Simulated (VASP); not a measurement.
# GaSb (F-43m) in VASP: single point with PBE

Aim: the single point of GaSb with PBE.

All numbers are computed with VASP 6.6.1; they aren't measurements. Logs are shortened: lines on timing, memory, paths and dates and some standing lists are left out, and cuts for length are marked.

### 1 The cell of the first run

It takes space group F-43m (No. 216, cubic). The conventional cell has a = 6.214 Å, b = 6.214 Å, c = 6.214 Å, α = 90.00°, β = 90.00°, γ = 90.00°. Ga (site symmetry -43m) has 4 Sb at 2.69 Å within 3.5 Å. Sb (site symmetry -43m) has 4 Ga at 2.69 Å within 3.5 Å.

### 2 Single point, PBE

The input, INCAR:

```
PREC = Accurate ; ENCUT = 500
EDIFF = 1E-6 ; ISMEAR = 0
SIGMA = 0.1 ; LREAL = F
LASPH = T ; NELM = 120
ALGO = Normal ; ISIF = 2
LWAVE = F ; LCHARG = F
GGA = PE ; NBANDS = 16
GGA_COMPAT = F
```

The input, KPOINTS:

```
regular mesh
0
Gamma
  12 12 12
```

The input, POSCAR:

```
GaSb
1.0
    0.0000000000      3.1070294876      3.1070294876
    3.1070294876      0.0000000000      3.1070294876
    3.1070294876      3.1070294876      0.0000000000
Ga Sb
1 1
Direct
    0.0000000000      0.0000000000      0.0000000000
    0.2500000000      0.2500000000      0.2500000000
```

Potentials or basis: VASP PAW PBE potentials, release 64 (Ga_d, Sb).

Command:

```sh
$ cat potpaw_PBE.64/Ga_d/POTCAR potpaw_PBE.64/Sb/POTCAR > POTCAR
$ mpirun -np 1 vasp_std > vasp.out
```

OUTCAR:

```text
PREC = Accurate
   ENCUT = 500
   EDIFF = 1E-6
   ISMEAR = 0
   LREAL = F
   LASPH = T
   NELM = 120
   ISIF = 2
   GGA = PE

 ion  position               nearest neighbor table
   1  0.000  0.000  0.000-   2 2.69   2 2.69   2 2.69   2 2.69
   2  0.250  0.250  0.250-   1 2.69   1 2.69   1 2.69   1 2.69

  LATTYP: Found a face centered cubic cell.
 ALAT       =     6.2140589752

  Lattice vectors:

 A1 = (   0.0000000000,   3.1070294876,   3.1070294876)
 A2 = (   3.1070294876,   0.0000000000,   3.1070294876)
 A3 = (   3.1070294876,   3.1070294876,   0.0000000000)

Analysis of symmetry for initial positions (statically):
=====================================================================
 Subroutine PRICEL returns:
 Original cell was already a primitive cell.

 Routine SETGRP: Setting up the symmetry group for a
 face centered cubic supercell.

 Subroutine GETGRP returns: Found 24 space group operations
 (whereof 24 operations were pure point group operations)
 out of a pool of 48 trial point group operations.

The static configuration has the point symmetry T_d .

Analysis of symmetry for dynamics (positions and initial velocities):
=====================================================================
 Subroutine PRICEL returns:
 Original cell was already a primitive cell.

 Routine SETGRP: Setting up the symmetry group for a
 face centered cubic supercell.

 Subroutine GETGRP returns: Found 24 space group operations
 (whereof 24 operations were pure point group operations)
 out of a pool of 48 trial point group operations.

The dynamic configuration has the point symmetry T_d .

 Subroutine INISYM returns: Found 24 space group operations
 (whereof 24 operations are pure point group operations),
 and found     1 'primitive' translations

----------------------------------------------------------------------------------------

                                     Primitive cell

  volume of cell :      59.9882

  direct lattice vectors                    reciprocal lattice vectors
     0.000000000  3.107029488  3.107029488    -0.160925412  0.160925412  0.160925412
     3.107029488  0.000000000  3.107029488     0.160925412 -0.160925412  0.160925412
     3.107029488  3.107029488  0.000000000     0.160925412  0.160925412 -0.160925412

  length of vectors
     4.394003240  4.394003240  4.394003240     0.278730990  0.278730990  0.278730990

  position of ions in fractional coordinates (direct lattice)
     0.000000000  0.000000000  0.000000000
     0.250000000  0.250000000  0.250000000

  ion indices of the primitive-cell ions
   primitive index   ion index
                 1           1
                 2           2

----------------------------------------------------------------------------------------

 KPOINTS: regular mesh

Automatic generation of k-mesh.
 Grid dimensions read from file:
 generate k-points for:   12   12   12

 Generating k-lattice:

  Cartesian coordinates                     Fractional coordinates (reciprocal lattice)
    -0.013410451  0.013410451  0.013410451     0.083333333  0.000000000  0.000000000
     0.013410451 -0.013410451  0.013410451     0.000000000  0.083333333  0.000000000
     0.013410451  0.013410451 -0.013410451     0.000000000  0.000000000  0.083333333

  Length of vectors
     0.023227582  0.023227582  0.023227582

  Shift w.r.t. Gamma in fractional coordinates (k-lattice)
     0.000000000  0.000000000  0.000000000

 Subroutine IBZKPT returns following result:
 ===========================================

 Found     72 irreducible k-points:

 Following reciprocal coordinates:
            Coordinates               Weight
  0.000000  0.000000  0.000000      1.000000
  0.083333  0.000000  0.000000      8.000000
  0.166667  0.000000  0.000000      8.000000
  0.250000  0.000000  0.000000      8.000000
  0.333333  0.000000  0.000000      8.000000
  0.416667  0.000000  0.000000      8.000000
[... 16 lines left out ...]
  0.500000  0.166667  0.000000     24.000000
 -0.416667  0.166667  0.000000     24.000000
 [... further k-points ...]
   k-points           NKPTS =     72   k-points in BZ     NKDIM =     72   number of bands    NBANDS=     16
   number of dos      NEDOS =    301   number of ions     NIONS =      2
   total plane-waves  NPLWV =  32768
   dimension x,y,z NGX =    32 NGY =   32 NGZ =   32
   dimension x,y,z NGXF=    64 NGYF=   64 NGZF=   64
   ions per type =               1   1
   NGX,Y,Z   is equivalent  to a cutoff of  12.11, 12.11, 12.11 a.u.
   NGXF,Y,Z  is equivalent  to a cutoff of  24.21, 24.21, 24.21 a.u.
 SYSTEM =  unknown system
   PREC   = accura    normal or accurate (medium, high low for compatibility)
   ISTART =      0    job   : 0-new  1-cont  2-samecut
   ICHARG =      2    charge: 1-file 2-atom 10-const
   ISPIN  =      1    spin polarized calculation?
   LNONCOLLINEAR =      F non collinear calculations
   LSORBIT =      F    spin-orbit coupling
   LASPH  =      T    aspherical Exc in radial PAW
   ENCUT  =  500.0 eV  36.75 Ry    6.06 a.u.   8.01  8.01  8.01*2*pi/ulx,y,z
   NELM   =    120;   NELMIN=  2; NELMDL= -5     # of ELM steps
   EDIFF  = 0.1E-05   stopping-criterion for ELM
   LREAL  =      F    real-space projection
[... 7 lines left out ...]
   TEBEG  =    0.0;   TEEND  =   0.0 temperature during run
   PSTRESS=    0.0 pullay stress
   NELECT =      18.0000    total number of electrons
   NUPDOWN=      -1.0000    fix difference up-down
   EMIN   =  10.00;   EMAX   =-10.00  energy-range for DOS
   EFERMI =   0.00;   METHOD = LEGACY
   ISMEAR =     0;   SIGMA  =   0.10  broadening in eV -4-tet -1-fermi 0-gaus
   EFERMI_NEDOS =   21; number of points for ismear=-14 and -15
   IALGO  =     38    algorithm
   IMIX   =      4    mixing-type and parameters
     AMIX     =   0.40;   BMIX     =  1.00
     AMIX_MAG =   1.60;   BMIX_MAG =  1.00
  volume/ion in A,a.u.               =      29.99       202.41
  Fermi-wavevector in a.u.,A,eV,Ry     =   1.095999  2.071138 16.343516  1.201215
  Thomas-Fermi vector in A             =   2.232333
   LORBIT       =      0    0 simple, 1 ext, 2 COOP (PROOUT), +10 PAW based schemes
   GGA     = PE    functional components
   LHFCALC =     F    Hartree Fock is set to
   AEXX    =    0.0000 exact exchange contribution
   IVDW    =     0    specifies the selected vdW correction
   LEPSILON=     F    determine dielectric tensor
   LRPA    =     F    only Hartree local field effects (RPA)
 non-spin polarized calculation
 Gauss-broadening in eV      SIGMA  =   0.10
  energy-cutoff  :      500.00
  volume of cell :       59.99
 maximum number of plane-waves:      1546
   NGX = 17   NGY = 17   NGZ = 17

 number of electron      18.0000015 magnetization

 Free energy of the ion-electron system (eV)
  ---------------------------------------------------
  ext. energy  EPLUGINS =         0.00000000
  ---------------------------------------------------
  free energy    TOTEN  =        -7.37301405 eV

  energy without entropy =       -7.37287721  energy(sigma->0) =       -7.37294563

 E-fermi :   4.4526     XC(G=0):  -8.8869

 val. band max:        4.4031418331   @ k =   0.0000   0.0000   0.0000
 cond. band min:       4.7136001249   @ k =   0.5000   0.0000   0.0000
 fundamental gap:      0.3104582918
 Fermi energy:         4.4526456002

 k-point     1 :       0.0000    0.0000    0.0000
  band No.  band energies     occupation
      1     -10.5444      2.00000
      2     -10.5444      2.00000
      3     -10.5444      2.00000
      4     -10.5015      2.00000
      5     -10.5015      2.00000
      6      -6.7579      2.00000
[... 8 lines left out ...]
     15      12.9066      0.00000
     16      12.9066      0.00000

 k-point     2 :       0.0833    0.0000    0.0000
  band No.  band energies     occupation
      1     -10.5459      2.00000
      2     -10.5437      2.00000
      3     -10.5437      2.00000
      4     -10.5015      2.00000
      5     -10.5015      2.00000
      6      -6.6905      2.00000
[... 8 lines left out ...]
     15      12.4308      0.00000
     16      12.4308      0.00000

 k-point     3 :       0.1667    0.0000    0.0000
  band No.  band energies     occupation
      1     -10.5501      2.00000
      2     -10.5418      2.00000
      3     -10.5418      2.00000
      4     -10.5017      2.00000
      5     -10.5017      2.00000
      6      -6.4925      2.00000
[... 8 lines left out ...]
     15      11.9771      0.00000
     16      11.9771      0.00000

 k-point     4 :       0.2500    0.0000    0.0000
  band No.  band energies     occupation
      1     -10.5558      2.00000
      2     -10.5395      2.00000
      3     -10.5395      2.00000
      4     -10.5017      2.00000
      5     -10.5017      2.00000
      6      -6.1796      2.00000
[... 8 lines left out ...]
     15      11.9488      0.00000
     16      11.9488      0.00000

 k-point     5 :       0.3333    0.0000    0.0000
  band No.  band energies     occupation
      1     -10.5615      2.00000
      2     -10.5373      2.00000
      3     -10.5373      2.00000
      4     -10.5016      2.00000
      5     -10.5016      2.00000
      6      -5.7907      2.00000
[... 8 lines left out ...]
     15      12.4378      0.00000
     16      12.4378      0.00000

 k-point     6 :       0.4167    0.0000    0.0000
  band No.  band energies     occupation
      1     -10.5655      2.00000
      2     -10.5358      2.00000
      3     -10.5358      2.00000
      4     -10.5013      2.00000
      5     -10.5013      2.00000
      6      -5.4194      2.00000
[... 8 lines left out ...]
     15      13.3338      0.00000
     16      13.3338      0.00000
[... 267 lines left out ...]
 k-point    21 :       0.3333    0.1667    0.0000
  band No.  band energies     occupation
      1     -10.5640      2.00000
      2     -10.5354      2.00000
      3     -10.5345      2.00000
      4     -10.5047      2.00000
      5     -10.5000      2.00000
      6      -5.8282      2.00000
[... 8 lines left out ...]
     15      13.0086      0.00000
     16      13.4724      0.00000

 k-point    22 :       0.4167    0.1667    0.0000
  band No.  band energies     occupation
      1     -10.5677      2.00000
      2     -10.5341      2.00000
      3     -10.5328      2.00000
      4     -10.5045      2.00000
      5     -10.5001      2.00000
      6      -5.4398      2.00000
[... 8 lines left out ...]
     15      13.3419      0.00000
     16      14.1331      0.00000

 k-point    23 :       0.5000    0.1667    0.0000
  band No.  band energies     occupation
      1     -10.5697      2.00000
      2     -10.5334      2.00000
      3     -10.5322      2.00000
      4     -10.5037      2.00000
      5     -10.5006      2.00000
      6      -5.1225      2.00000
[... 8 lines left out ...]
     15      13.9602      0.00000
     16      14.1849      0.00000

 k-point    24 :      -0.4167    0.1667    0.0000
  band No.  band energies     occupation
      1     -10.5696      2.00000
      2     -10.5334      2.00000
      3     -10.5327      2.00000
      4     -10.5027      2.00000
      5     -10.5014      2.00000
      6      -5.0711      2.00000
[... 8 lines left out ...]
     15      12.9868      0.00000
     16      13.4313      0.00000

 [... further k-points ...]

------------------------ aborting loop because EDIFF is reached ----------------------------------------

  FORCE on cell =-STRESS in cart. coord.  units (eV):
  Direction    XX          YY          ZZ          XY          YZ          ZX
  --------------------------------------------------------------------------------------
  -------------------------------------------------------------------------------------
  Total        0.0232570      0.0232570      0.0232570     -0.0000000      0.0000000      0.0000000
  in kB        0.6211528      0.6211528      0.6211528     -0.0000000      0.0000000      0.0000000
  external PRESSURE =       0.6211528 kB  Pullay stress =       0.0000000 kB

 VOLUME and BASIS-vectors are now :
 -----------------------------------------------------------------------------
  energy-cutoff  :      500.00
  volume of cell :       59.99
      direct lattice vectors                 reciprocal lattice vectors
     0.000000000  3.107029488  3.107029488    -0.160925412  0.160925412  0.160925412
     3.107029488  0.000000000  3.107029488     0.160925412 -0.160925412  0.160925412
     3.107029488  3.107029488  0.000000000     0.160925412  0.160925412 -0.160925412

 POSITION                                       TOTAL-FORCE (eV/Angst)
 -----------------------------------------------------------------------------------
      0.00000      0.00000      0.00000         0.000000      0.000000     -0.000000
      1.55351      1.55351      1.55351        -0.000000     -0.000000      0.000000
 -----------------------------------------------------------------------------------
    total drift:                                0.000001      0.000001      0.000001

  FREE ENERGIE OF THE ION-ELECTRON SYSTEM (eV)
  ---------------------------------------------------
  free  energy   TOTEN  =        -7.3730140533 eV

  energy  without entropy=       -7.3728772057  energy(sigma->0) =       -7.37294563
```

Run time: 54 s. Hardware: 1 thread of Intel Xeon 8481C, shared host; peak memory 0.22 GiB.

What came out:

```yaml
Free_energy: -7.3730 eV
Pressure: 0.1 GPa
Band_gap_on_the_k_mesh: zero (filled and empty bands touch)
```

Levels at points of the mesh, in eV from the Fermi level:
```csv
k point,band 6,band 7,band 8,band 9,band 10,band 11,band 12,band 13
"(0.00, 0.00, 0.00)",-11.21,-0.34,-0.05,-0.05,-0.05,2.74,2.74,2.74
"(0.50, 0.00, 0.00)",-9.70,-6.19,-1.13,-1.13,0.26,3.70,3.70,6.44
"(0.50, 0.50, 0.00)",-8.94,-6.65,-2.46,-2.46,0.90,1.29,8.33,8.33
```

Caveat: semilocal functionals underestimate gaps, and a narrow one can read as zero; spin-orbit coupling is left out, which moves the levels of the heavy elements.

The gap in the log of VASP goes by the Fermi energy; the results here count the filled bands.